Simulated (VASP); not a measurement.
Here is a VASP 6.6.1 calculation.

File INCAR:

```
SYSTEM = RePd3
PREC = Accurate ; ENCUT = 600
EDIFF = 1E-7 ; ISMEAR = 1
SIGMA = 0.05 ; LREAL = .FALSE.
LASPH = .TRUE. ; NELM = 120
ALGO = Normal ; ISIF = 8
LWAVE = .FALSE. ; LCHARG = .FALSE.
GGA = CA ; IBRION = 2
NSW = 60 ; EDIFFG = -0.01
GGA_COMPAT = .FALSE. ; NELMIN = 4
```

File KPOINTS:

```
regular mesh
0
G
  5 5 5
  0 0 0
```

Contents of POSCAR:

```
RePd3
1.0
    3.8900000000      0.0000000000      0.0000000000
    0.0000000000      3.8900000000      0.0000000000
    0.0000000000      0.0000000000      3.8900000000
Re Pd
1 3
Direct
    0.0000000000      0.0000000000      0.0000000000
    0.0000000000      0.5000000000      0.5000000000
    0.5000000000      0.0000000000      0.5000000000
    0.5000000000      0.5000000000      0.0000000000
```

Potentials or basis: VASP PAW LDA potentials, release 64 (Re, Pd).

Command:

```console
$ cat potpaw_LDA.64/Re/POTCAR potpaw_LDA.64/Pd/POTCAR > POTCAR
$ mpirun -np 1 vasp_std > vasp.out
```

**Question.** Predict the relaxed volume.

**Answer.** 14.10 Å³/atom.

**Question.** Predict the relaxed cell.

**Answer.** a = 3.835 Å, b = 3.835 Å, c = 3.835 Å, α = 90.00°, β = 90.00°, γ = 90.00°.

**Question.** Predict the band gap on the k mesh.

**Answer.** Zero (an odd number of electrons rules out a gap without spin polarisation).

Final structure:
```yaml
crystal:
  lattice:
    - [3.83499, 0.00000, 0.00000]
    - [0.00000, 3.83499, 0.00000]
    - [0.00000, 0.00000, 3.83499]
  atoms:
    - { symbol: Re, position: [0.00000, 0.00000, 0.00000] }
    - { symbol: Pd, position: [0.00000, 0.50000, 0.50000] }
    - { symbol: Pd, position: [0.50000, 0.00000, 0.50000] }
    - { symbol: Pd, position: [0.50000, 0.50000, 0.00000] }
```

Caveat: spin-orbit coupling is left out, which moves the levels of the heavy elements.

Time and hardware: the LDA cell relaxation behind this (4 atoms in its input) took 41 s of wall time on one MPI rank of Intel Xeon 8481C. The host was shared with other jobs.
